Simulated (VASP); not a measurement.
# GaSb (F-43m) in VASP: single point with r2SCAN

Aim: the single point of GaSb with r2SCAN.

All numbers are computed with VASP 6.6.1; they aren't measurements. Logs are shortened: lines on timing, memory, paths and dates and some standing lists are left out, and cuts for length are marked.

### Step 1. The cell of the first run

The structure is cubic, space group F-43m (No. 216). The conventional cell has a = 6.131 Å, b = 6.131 Å, c = 6.131 Å, α = 90.00°, β = 90.00°, γ = 90.00°. Within 3.5 Å of Ga (site symmetry -43m) lie 4 Sb at 2.65 Å. Sb (site symmetry -43m) has 4 Ga at 2.65 Å within 3.5 Å.

### Step 2. Single point, r2SCAN

File POSCAR:

```
GaSb
1.0
    0.0000000000      3.0654794311      3.0654794311
    3.0654794311      0.0000000000      3.0654794311
    3.0654794311      3.0654794311      0.0000000000
Ga Sb
1 1
Direct
    0.0000000000      0.0000000000      0.0000000000
    0.7500000000      0.7500000000      0.7500000000
```

File INCAR.step1:

```
PREC     = Accurate       # precision mode
ENCUT    = 550            # plane-wave cutoff, eV
ISMEAR   = 0              # smearing method
SIGMA    = 0.1            # smearing width, eV
LREAL    = F              # projectors in reciprocal space
LASPH    = T              # aspherical terms in the spheres
NELM     = 120            # most SCF steps
NBANDS   = 16             # bands
GGA      = PE             # functional
ALGO     = Normal         # electronic algorithm
EDIFF    = 1E-5           # SCF threshold, eV
LWAVE    = T              # write WAVECAR
LCHARG   = F              # write CHGCAR
GGA_COMPAT= F
```

File INCAR.step2:

```
PREC     = Accurate       # precision mode
ENCUT    = 550            # plane-wave cutoff, eV
EDIFF    = 1E-6           # SCF threshold, eV
ISMEAR   = 0              # smearing method
SIGMA    = 0.1            # smearing width, eV
LREAL    = F              # projectors in reciprocal space
LASPH    = T              # aspherical terms in the spheres
NELM     = 120            # most SCF steps
ALGO     = Normal         # electronic algorithm
ISIF     = 2              # what is computed and relaxed
LWAVE    = F              # write WAVECAR
LCHARG   = F              # write CHGCAR
METAGGA  = R2SCAN         # meta-GGA
LMIXTAU  = T            
NBANDS   = 16             # bands
ISTART   = 1            
GGA_COMPAT= F
```

File KPOINTS:

```
regular mesh
0
Gamma
  16 16 16
```

Potentials or basis: VASP PAW PBE potentials, release 64 (Ga_d, Sb).

Command:

```console
$ cat potpaw_PBE.64/Ga_d/POTCAR potpaw_PBE.64/Sb/POTCAR > POTCAR
$ cp INCAR.step1 INCAR
$ mpirun -np 1 vasp_std > vasp.out
$ cp INCAR.step2 INCAR
$ mpirun -np 1 vasp_std > vasp.out
```

OUTCAR:

```text
PREC = Accurate
   ENCUT = 550
   EDIFF = 1E-6
   ISMEAR = 0
   LREAL = F
   LASPH = T
   NELM = 120
   ISIF = 2
   METAGGA = R2SCAN
   ISTART = 1

 ion  position               nearest neighbor table
   1  0.000  0.000  0.000-   2 2.65   2 2.65   2 2.65   2 2.65
   2  0.750  0.750  0.750-   1 2.65   1 2.65   1 2.65   1 2.65

  LATTYP: Found a face centered cubic cell.
 ALAT       =     6.1309588622

  Lattice vectors:

 A1 = (   0.0000000000,   3.0654794311,   3.0654794311)
 A2 = (   3.0654794311,   0.0000000000,   3.0654794311)
 A3 = (   3.0654794311,   3.0654794311,   0.0000000000)

Analysis of symmetry for initial positions (statically):
=====================================================================
 Subroutine PRICEL returns:
 Original cell was already a primitive cell.

 Routine SETGRP: Setting up the symmetry group for a
 face centered cubic supercell.

 Subroutine GETGRP returns: Found 24 space group operations
 (whereof 24 operations were pure point group operations)
 out of a pool of 48 trial point group operations.

The static configuration has the point symmetry T_d .

Analysis of symmetry for dynamics (positions and initial velocities):
=====================================================================
 Subroutine PRICEL returns:
 Original cell was already a primitive cell.

 Routine SETGRP: Setting up the symmetry group for a
 face centered cubic supercell.

 Subroutine GETGRP returns: Found 24 space group operations
 (whereof 24 operations were pure point group operations)
 out of a pool of 48 trial point group operations.

The dynamic configuration has the point symmetry T_d .

 Subroutine INISYM returns: Found 24 space group operations
 (whereof 24 operations are pure point group operations),
 and found     1 'primitive' translations

----------------------------------------------------------------------------------------

                                     Primitive cell

  volume of cell :      57.6136

  direct lattice vectors                    reciprocal lattice vectors
     0.000000000  3.065479431  3.065479431    -0.163106624  0.163106624  0.163106624
     3.065479431  0.000000000  3.065479431     0.163106624 -0.163106624  0.163106624
     3.065479431  3.065479431  0.000000000     0.163106624  0.163106624 -0.163106624

  length of vectors
     4.335242587  4.335242587  4.335242587     0.282508959  0.282508959  0.282508959

[... 73 lines left out ...]
   ICHARG =      0    charge: 1-file 2-atom 10-const
   ISPIN  =      1    spin polarized calculation?
   LNONCOLLINEAR =      F non collinear calculations
   LSORBIT =      F    spin-orbit coupling
   LASPH  =      T    aspherical Exc in radial PAW
   ENCUT  =  550.0 eV  40.42 Ry    6.36 a.u.   8.29  8.29  8.29*2*pi/ulx,y,z
   NELM   =    120;   NELMIN=  2; NELMDL=  0     # of ELM steps
   EDIFF  = 0.1E-05   stopping-criterion for ELM
   LREAL  =      F    real-space projection
   EDIFFG = 0.1E-04   stopping-criterion for IOM
   NSW    =      0    number of steps for IOM
   IBRION =     -1    ionic relax: 0-MD 1-quasi-New 2-CG
   NFREE  =      0    steps in history (QN), initial steepest desc. (CG)
   ISIF   =      2    stress and relaxation
   ISYM   =      2    0-nonsym 1-usesym 2-fastsym
   POTIM  = 0.5000    time-step for ionic-motion
   TEBEG  =    0.0;   TEEND  =   0.0 temperature during run
   PSTRESS=    0.0 pullay stress
   NELECT =      18.0000    total number of electrons
   NUPDOWN=      -1.0000    fix difference up-down
   EMIN   =  10.00;   EMAX   =-10.00  energy-range for DOS
   EFERMI =   0.00;   METHOD = LEGACY
   ISMEAR =     0;   SIGMA  =   0.10  broadening in eV -4-tet -1-fermi 0-gaus
   EFERMI_NEDOS =   21; number of points for ismear=-14 and -15
   IALGO  =     38    algorithm
   IMIX   =      4    mixing-type and parameters
     AMIX     =   0.40;   BMIX     =  1.00
     AMIX_MAG =   1.60;   BMIX_MAG =  1.00
  volume/ion in A,a.u.               =      28.81       194.40
  Fermi-wavevector in a.u.,A,eV,Ry     =   1.110855  2.099211 16.789565  1.233998
  Thomas-Fermi vector in A             =   2.247411
   LORBIT       =      0    0 simple, 1 ext, 2 COOP (PROOUT), +10 PAW based schemes
   METAGGA = R2SCAN    functional components
   LHFCALC =     F    Hartree Fock is set to
   AEXX    =    0.0000 exact exchange contribution
   IVDW    =     0    specifies the selected vdW correction
   LEPSILON=     F    determine dielectric tensor
   LRPA    =     F    only Hartree local field effects (RPA)
 non-spin polarized calculation
 Gauss-broadening in eV      SIGMA  =   0.10
  energy-cutoff  :      550.00
  volume of cell :       57.61
 maximum number of plane-waves:      1708
 NGX is ok and might be reduce to    36

 number of electron      18.0000004 magnetization

 Free energy of the ion-electron system (eV)
  ---------------------------------------------------
  ext. energy  EPLUGINS =         0.00000000
  ---------------------------------------------------
  free energy    TOTEN  =       -37.60659104 eV

  energy without entropy =      -37.60659011  energy(sigma->0) =      -37.60659057

 E-fermi :   4.8334     XC(G=0):  -9.6927

 val. band max:        4.6185913178   @ k =   0.0000   0.0000   0.0000
 cond. band min:       5.0196877294   @ k =   0.0000   0.0000   0.0000
 fundamental gap:      0.4010964116
 Fermi energy:         4.8333877219

 k-point     1 :       0.0000    0.0000    0.0000
  band No.  band energies     occupation
      1     -10.8636      2.00000
      2     -10.8636      2.00000
      3     -10.8636      2.00000
      4     -10.8078      2.00000
      5     -10.8078      2.00000
      6      -7.2678      2.00000
[... 433 lines left out ...]
      3     -10.8618      2.00000
      4     -10.8082      2.00000
      5     -10.8077      2.00000
      6      -7.1555      2.00000
[... 8 lines left out ...]
     15      12.7542      0.00000
     16      13.1778      0.00000

 [... further k-points ...]
[... 5 lines left out ...]
  --------------------------------------------------------------------------------------
  -------------------------------------------------------------------------------------
  Total        0.0428564      0.0428564      0.0428564      0.0000000      0.0000000      0.0000000
  in kB        1.1917937      1.1917937      1.1917937      0.0000000      0.0000000      0.0000000
  external PRESSURE =       1.1917937 kB  Pullay stress =       0.0000000 kB

 VOLUME and BASIS-vectors are now :
 -----------------------------------------------------------------------------
  energy-cutoff  :      550.00
  volume of cell :       57.61
      direct lattice vectors                 reciprocal lattice vectors
     0.000000000  3.065479431  3.065479431    -0.163106624  0.163106624  0.163106624
     3.065479431  0.000000000  3.065479431     0.163106624 -0.163106624  0.163106624
     3.065479431  3.065479431  0.000000000     0.163106624  0.163106624 -0.163106624

 POSITION                                       TOTAL-FORCE (eV/Angst)
 -----------------------------------------------------------------------------------
      0.00000      0.00000      0.00000        -0.000000     -0.000000     -0.000000
      4.59822      4.59822      4.59822         0.000000      0.000000      0.000000
 -----------------------------------------------------------------------------------
    total drift:                               -0.000000     -0.000000     -0.000000

  FREE ENERGIE OF THE ION-ELECTRON SYSTEM (eV)
  ---------------------------------------------------
  free  energy   TOTEN  =       -37.6065910375 eV

  energy  without entropy=      -37.6065901052  energy(sigma->0) =      -37.60659057
```

OUTCAR.step1:

```text
PREC = Accurate
   ENCUT = 550
   ISMEAR = 0
   LREAL = F
   LASPH = T
[... 677 lines left out ...]
 -----------------------------------------------------------------------------------
      0.00000      0.00000      0.00000         0.000000      0.000000      0.000000
      4.59822      4.59822      4.59822        -0.000000     -0.000000     -0.000000
 -----------------------------------------------------------------------------------
    total drift:                               -0.000000     -0.000000     -0.000000

  FREE ENERGIE OF THE ION-ELECTRON SYSTEM (eV)
  ---------------------------------------------------
  free  energy   TOTEN  =        -7.3584405974 eV

  energy  without entropy=       -7.3583698061  energy(sigma->0) =       -7.35840520
```

OSZICAR.step1:

```text
N       E                     dE             d eps       ncg     rms          rms(c)
DAV:   1     0.856380657826E+02    0.85638E+02   -0.88118E+03  4712   0.143E+03
DAV:   2    -0.640646319100E+00   -0.86279E+02   -0.82839E+02  5360   0.310E+02
DAV:   3    -0.728973925100E+01   -0.66491E+01   -0.66316E+01  5648   0.669E+01
DAV:   4    -0.740892703492E+01   -0.11919E+00   -0.11917E+00  5696   0.994E+00
DAV:   5    -0.741168715800E+01   -0.27601E-02   -0.27601E-02  6184   0.135E+00    0.315E+00
DAV:   6    -0.736956918523E+01    0.42118E-01   -0.61595E-02  6696   0.387E+00    0.189E+00
DAV:   7    -0.735695946959E+01    0.12610E-01   -0.37251E-02  5440   0.156E+00    0.340E-01
DAV:   8    -0.735791186263E+01   -0.95239E-03   -0.42672E-03  6032   0.746E-01    0.817E-02
DAV:   9    -0.735839152616E+01   -0.47966E-03   -0.67019E-04  5464   0.198E-01    0.330E-02
DAV:  10    -0.735841898465E+01   -0.27458E-04   -0.35205E-05  6096   0.378E-02    0.887E-03
DAV:  11    -0.735843992939E+01   -0.20945E-04   -0.29285E-05  5272   0.355E-02    0.631E-03
DAV:  12    -0.735844059743E+01   -0.66803E-06   -0.12257E-06  4536   0.858E-03
   1 F= -.73584406E+01 E0= -.73584052E+01  d E =-.707913E-04
```

Wall time 9.3 min (1 thread of Intel Xeon (Emerald Rapids), shared host); peak memory 0.32 GiB.

What came out:

```
Free energy            : -37.6066 eV
Pressure               : 0.1 GPa
Band gap on the k mesh : 0.40 eV
```

Levels at points of the mesh, in eV from the valence-band top:
| k point | band 6 | band 7 | band 8 | band 9 | band 10 | band 11 | band 12 | band 13 |
| --- | --- | --- | --- | --- | --- | --- | --- | --- |
| (0.00, 0.00, 0.00) | -11.89 | 0.00 | 0.00 | 0.00 | 0.40 | 2.98 | 2.98 | 2.98 |
| (0.50, 0.00, 0.00) | -10.18 | -6.55 | -1.20 | -1.20 | 0.67 | 4.01 | 4.01 | 6.93 |
| (0.50, 0.50, 0.00) | -9.30 | -7.02 | -2.67 | -2.67 | 1.13 | 1.49 | 9.22 | 9.22 |

Caveat: semilocal functionals underestimate gaps, and a narrow one can read as zero; the PAW data sets were made with another functional, which shifts forces and pressure a little; spin-orbit coupling is left out, which moves the levels of the heavy elements. A k mesh can miss the band edges.
